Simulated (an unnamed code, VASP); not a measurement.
## One calculation of LiNbO3, two programs

```
Li Nb O
1.0
     2.42870    1.40221    4.36857
    -2.42870    1.40221    4.36857
     0.00000   -2.80442    4.36857
Li Nb O
2 2 6
Direct
  0.25000 0.25000 0.25000
  0.75000 0.75000 0.75000
  0.00000 0.00000 0.00000
  0.50000 0.50000 0.50000
  0.13034 0.36966 0.75000
  0.75000 0.13034 0.36966
  0.36966 0.75000 0.13034
  0.86966 0.63034 0.25000
  0.25000 0.86966 0.63034
  0.63034 0.25000 0.86966
```

Alike in both runs: task single point; functional PBE; k mesh 6 × 6 × 6; occupations gaussian, width 0.05 eV; no spin polarisation.

|  | VASP | unnamed code |
| --- | --- | --- |
| version | VASP 6.6.1 | unnamed code |
| potentials or method | VASP PAW PBE potentials, release 64 (Li_sv, Nb_sv, O) | scalar-relativistic, plane waves, PAW |
| plane-wave cutoff (eV) | 520 | 520 |
| valence electrons in the cell | 68 | 68 |

|  | VASP | unnamed code | unnamed code less VASP |
| --- | --- | --- | --- |
| gap on the k mesh at the Fermi level (eV) | 3.12 | 3.14 | +0.023 |
| least direct gap on the mesh (eV) | 3.17 | 3.19 | +0.011 |
| rms of the force components (eV/Å) | 0.868 | 0.892 | +0.0237 |

Atom by atom the forces differ by 0.024 eV/Å (rms over components).

Noted on VASP's run: the cutoff is under 1.25 times that of the potentials, so the pressure is a little rough.

Run times:

|  | VASP | unnamed code |
| --- | --- | --- |
| wall time | not given | 9.8 s |
| run on | 1 core | 2 threads |
| processor | Intel Xeon Platinum 8488C (Sapphire Rapids) | Arm Neoverse N1 |
| launch command | `mpirun -np 1 vasp_std > vasp.out` | `dft run input.yaml --threads 2 --pin off --max-ram 4096MiB --backend cpu --events-out ev --progress --plain --runs-dir out` |

Each run was timed once on a host shared with other jobs, which can slow it. A run may also have computed things that aren't shown. The unnamed code was a development build. These times show the scale of the cost.
